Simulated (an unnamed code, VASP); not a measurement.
**Two plane-wave programs on InAs**

```
CELL_PARAMETERS angstrom
0.00000 2.88675 2.88675
2.88675 0.00000 2.88675
2.88675 2.88675 0.00000
ATOMIC_POSITIONS crystal
In 0.00000 0.00000 0.00000
As 0.25000 0.25000 0.25000
```

Alike in both runs: task relaxation of cell and atoms; functional PBE; k mesh 6 × 6 × 6; occupations gaussian, width 0.1 eV; no spin polarisation.

|  | VASP | unnamed code |
| --- | --- | --- |
| version | VASP 6.6.1 | unnamed code |
| potentials or method | VASP PAW PBE potentials, release 64 (In_d, As), cutoff 500 eV | scalar-relativistic, plane waves, PAW |
| valence electrons in the cell | 18 | 28 |

```tsv
	VASP	unnamed code	unnamed code less VASP
gap on the k mesh at the Fermi level, each at its own relaxed structure (eV)	none	none	-
relaxed volume (Å³/atom)	29.65	29.55	-0.096
relaxed cell length with the largest relative difference (Å)	4.377	4.372	-0.0047
```

A gap of «none» marks a metal or a gap that the smearing closes. VASP's potentials hold 18 valence electrons a cell and the unnamed code's 28, so a difference there can come from the potentials and not from the codes.

Noted on VASP's run: the volume moved by over 15 %.

Cost of the runs:

|  | VASP | unnamed code |
| --- | --- | --- |
| wall time | not given | 4.7 s |
| run on | 1 core | 2 threads |
| processor | Intel Xeon 6975P-C | Arm Neoverse V1 |
| launch command | `mpirun -np 1 vasp_std > vasp.out` | `dft run input.yaml --threads 2 --pin off --max-ram 5120MiB --backend cpu --events-out ev --progress --plain --runs-dir out` |

Each run was timed once on a shared host, so it is rough. The unnamed code's time covers its whole relaxation, of 5 steps. The unnamed code was a development build. These times show the scale of the cost.
